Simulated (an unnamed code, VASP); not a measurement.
## One calculation of BN, two programs

```xyz
4
Lattice="2.5429 0.0000 0.0000 -1.2714 2.2022 0.0000 0.0000 0.0000 6.9657" Properties=species:S:1:pos:R:3 pbc="T T T"
B     0.0000    1.4681    1.7414
B     1.2714    0.7341    5.2243
N     0.0000    1.4681    5.2243
N     1.2714    0.7341    1.7414
```

Alike in both runs: task single point; functional LDA; k mesh 12 × 12 × 4; occupations gaussian, width 0.05 eV; no spin polarisation.

|  | VASP | unnamed code |
| --- | --- | --- |
| version | VASP 6.6.1 | unnamed code |
| potentials or method | VASP PAW LDA potentials, release 64 (B, N), cutoff 520 eV | scalar-relativistic, plane waves, PAW |
| valence electrons in the cell | 16 | 16 |

VASP gave:

| Quantity | Value |
| --- | --- |
| gap on the k mesh at the Fermi level (eV) | 4.07 |
| least direct gap on the mesh (eV) | 4.40 |
| pressure (GPa) | -14.0 |
| traceless stress, the component that is largest in VASP (GPa) | 12.54 |

Q: What did the unnamed code give for the same quantities?

A: gap on the k mesh at the Fermi level (eV): 4.08; least direct gap on the mesh (eV): 4.40; pressure (GPa): -14.5; traceless stress, the component that is largest in VASP (GPa): 13.22.

LDA's correlation is that of Perdew and Zunger in VASP and of Perdew and Wang (1992) in the unnamed code.

How long it took:

- unnamed code: 1.3 s of wall time on 1 thread of an Intel Xeon 6975P-C (Granite Rapids), started by `dft run input.yaml --threads 1 --pin off --max-ram 2048MiB --backend cpu --events-out ev --progress --plain --runs-dir out`.

Each run was timed once on a shared host, so it is rough. A run may also have computed things that aren't shown. The unnamed code was a development build.
